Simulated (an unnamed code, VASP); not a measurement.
# NaCd4P3: VASP beside the unnamed code

INCAR

```
  ALGO = Normal
  EDIFF = 1E-6
  ENCUT = 520
  GGA = PE
  ISIF = 2
  ISMEAR = -1
  LASPH = True
  LCHARG = False
  LREAL = False
  LWAVE = False
  NBANDS = 45
  NELM = 100
  PREC = Accurate
  SIGMA = 0.1
```

KPOINTS

```
k-points
0
Gamma
  6 6 6
```

Contents of POSCAR:

```
NaCd4P3
1.0
    2.1516030000      3.7266790000      0.0000000000
   -2.1516030000      3.7266790000      0.0000000000
    0.0000000000     -2.4844530000     10.8454400000
Na Cd P
1 4 3
Direct
    0.5000000000      0.5000000000      0.5000000000
    0.0956800000      0.0956800000      0.2870400000
    0.9043200000      0.9043200000      0.7129600000
    0.2990800000      0.2990800000      0.8972400000
    0.7009200000      0.7009200000      0.1027600000
    0.2205300000      0.2205300000      0.6615900000
    0.7794700000      0.7794700000      0.3384100000
    0.0000000000      0.0000000000      0.0000000000
```

Input for the unnamed code:

```yaml
crystal:
  lattice:
    - [2.151603, 3.726679, 0.0]
    - [-2.151603, 3.726679, 0.0]
    - [0.0, -2.484453, 10.84544]
  atoms:
    - { symbol: Na, position: [0.5, 0.5, 0.5] }
    - { symbol: Cd, position: [0.09568, 0.09568, 0.28704] }
    - { symbol: Cd, position: [0.90432, 0.90432, 0.71296] }
    - { symbol: Cd, position: [0.29908, 0.29908, 0.89724] }
    - { symbol: Cd, position: [0.70092, 0.70092, 0.10276] }
    - { symbol: P, position: [0.22053, 0.22053, 0.66159] }
    - { symbol: P, position: [0.77947, 0.77947, 0.33841] }
    - { symbol: P, position: [0.0, 0.0, 0.0] }
  symmetry: { tolerance: 0.0003 }
kpoints:
  mp_grid: { grid: [6, 6, 6], shift: [0, 0, 0] }
magnetization:
  spin_polarized: false
scf:
  occupations: { method: fermi_dirac }
  n_extra_bands: 32
hamiltonian:
  pseudopotentials: { kind: paw }
  xc: pbe
basis:
  ecutwfc: 420
output:
  forces: true
  stress: true
  eigenvalues: true
  write_density: true
  write_potential: true
  elf: true
  volumetric_format: npy
accuracy: high
```

Alike in both runs: task single point; functional PBE; k mesh 6 × 6 × 6; no spin polarisation.

|  | VASP | unnamed code |
| --- | --- | --- |
| version | VASP 6.6.1 | unnamed code |
| potentials or method | VASP PAW PBE potentials, release 64 (Na_pv, Cd, P) | PAW plane waves |
| plane-wave cutoff (eV) | 520 | 420 |
| occupations | fermi-dirac, width 0.1 eV | fermi-dirac |
| valence electrons in the cell | 70 | 104 |

```csv
,VASP,unnamed code,unnamed code less VASP
gap on the k mesh at the Fermi level (eV),none,none,-
pressure (GPa),4.1,3.8,-0.31
"traceless stress, the component that is largest in VASP (GPa)",0.04,0.07,+0.035
rms of the force components (eV/Å),0.087,0.077,-0.0096
```

Atom by atom the forces differ by 0.013 eV/Å (rms over components). A gap of «none» marks a metal or a gap that the smearing closes. VASP's potentials hold 70 valence electrons a cell and the unnamed code's 104, so a difference there can come from the potentials and not from the codes. The unnamed code's warnings: structure snapped to symmetry.

Run times:

|  | VASP | unnamed code |
| --- | --- | --- |
| wall time | not given | 18 s |
| run on | 1 core | 1 thread |
| processor | AMD EPYC (Zen 3) | Intel Xeon 6975P-C (Granite Rapids) |
| launch command | `mpirun -np 1 vasp_std > vasp.out` | `dft run input.yaml --threads 1 --pin off --max-ram 2560MiB --backend cpu --events-out ev --progress --plain --runs-dir out` |

Each run was timed once on a host shared with other jobs, which can slow it. A time includes anything else that the run computed. The unnamed code was a development build.
